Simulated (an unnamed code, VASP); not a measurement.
NiGe: VASP beside the unnamed code

```
CELL_PARAMETERS angstrom
5.28379 0.00000 0.00000
0.00000 3.39462 0.00000
0.00000 0.00000 5.67971
ATOMIC_POSITIONS crystal
Ni 0.50689 0.25000 0.68941
Ni 0.49311 0.75000 0.31059
Ni 0.00689 0.25000 0.81059
Ni 0.99311 0.75000 0.18941
Ge 0.68992 0.25000 0.08779
Ge 0.31008 0.75000 0.91221
Ge 0.18992 0.25000 0.41221
Ge 0.81008 0.75000 0.58779
```

Alike in both runs: functional LDA; k mesh 6 × 8 × 6; occupations gaussian, width 0.1 eV; no spin polarisation.

The unnamed code relaxed the structure, and its values are those at the end. VASP's run is a single point on that final structure, the one shown.

```csv
,VASP,unnamed code
version,VASP 6.6.1,unnamed code
potentials or method,"VASP PAW LDA potentials, release 64 (Ni, Ge_d), cutoff 600 eV","scalar-relativistic, plane waves, PAW"
valence electrons in the cell,96,128
```

```csv
,VASP,unnamed code,unnamed code less VASP
gap on the k mesh at the Fermi level (eV),none,none,-
pressure (GPa),0.3,0.0,-0.32
rms of the force components (eV/Å),0.006,0.001,-0.0058
```

LDA's correlation is that of Perdew and Zunger in VASP and of Perdew and Wang (1992) in the unnamed code. A gap of «none» marks a metal or a gap that the smearing closes. VASP's potentials hold 96 valence electrons a cell and the unnamed code's 128, so a difference there can come from the potentials and not from the codes.

Time and hardware:

- unnamed code: 40 s of wall time on 4 threads of an AMD EPYC 9R14 (Zen 4), started by `dft run input.yaml --threads 4 --pin off --max-ram 10240MiB --backend cpu --events-out ev --progress --plain --runs-dir out`.

Each time is that of a single run on a shared host, so it is rough. The unnamed code's time covers its whole relaxation, of 6 steps. The unnamed code was a development build.
